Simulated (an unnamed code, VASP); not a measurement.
**CsSe: VASP beside the unnamed code**

```
Cs Se
1.0
     0.00000    4.23982    4.23982
     4.23982    0.00000    4.23982
     4.23982    4.23982    0.00000
Cs Se
2 2
Direct
  0.50000 0.50000 0.50000
  0.75000 0.75000 0.75000
  0.00000 0.00000 0.00000
  0.25000 0.25000 0.25000
```

Alike in both runs: functional PBE; k mesh 10 × 10 × 10; occupations gaussian, width 0.1 eV; no spin polarisation.

The unnamed code relaxed the structure, and its values are those at the end. VASP's run is a single point on that final structure, the one shown.

|  | VASP | unnamed code |
| --- | --- | --- |
| version | VASP 6.6.1 | unnamed code |
| potentials or method | VASP PAW PBE potentials, release 64 (Cs_sv, Se) | scalar-relativistic, plane waves, PAW |
| plane-wave cutoff (eV) | 520 | 420 |
| valence electrons in the cell | 30 | 50 |

```csv
,VASP,unnamed code,unnamed code less VASP
gap on the k mesh at the Fermi level (eV),none,none,-
pressure (GPa),0.1,0.0,-0.06
```

A gap of «none» marks a metal or a gap that the smearing closes. VASP's potentials hold 30 valence electrons a cell and the unnamed code's 50, so a difference there can come from the potentials and not from the codes.

Neither program's run includes spin-orbit coupling.

Time and hardware:

|  | VASP | unnamed code |
| --- | --- | --- |
| wall time | not given | 62 s |
| run on | 1 core | 1 thread |
| processor | AMD EPYC 9R45 (Zen 5) | Arm Neoverse V1 |
| launch command | `mpirun -np 1 vasp_std > vasp.out` | `dft run input.yaml --threads 1 --pin off --max-ram 2560MiB --backend cpu --events-out ev --progress --plain --runs-dir out` |

Each run was timed once on a host shared with other jobs, which can slow it. The unnamed code's time covers its whole relaxation, of 4 steps. The unnamed code was a development build.
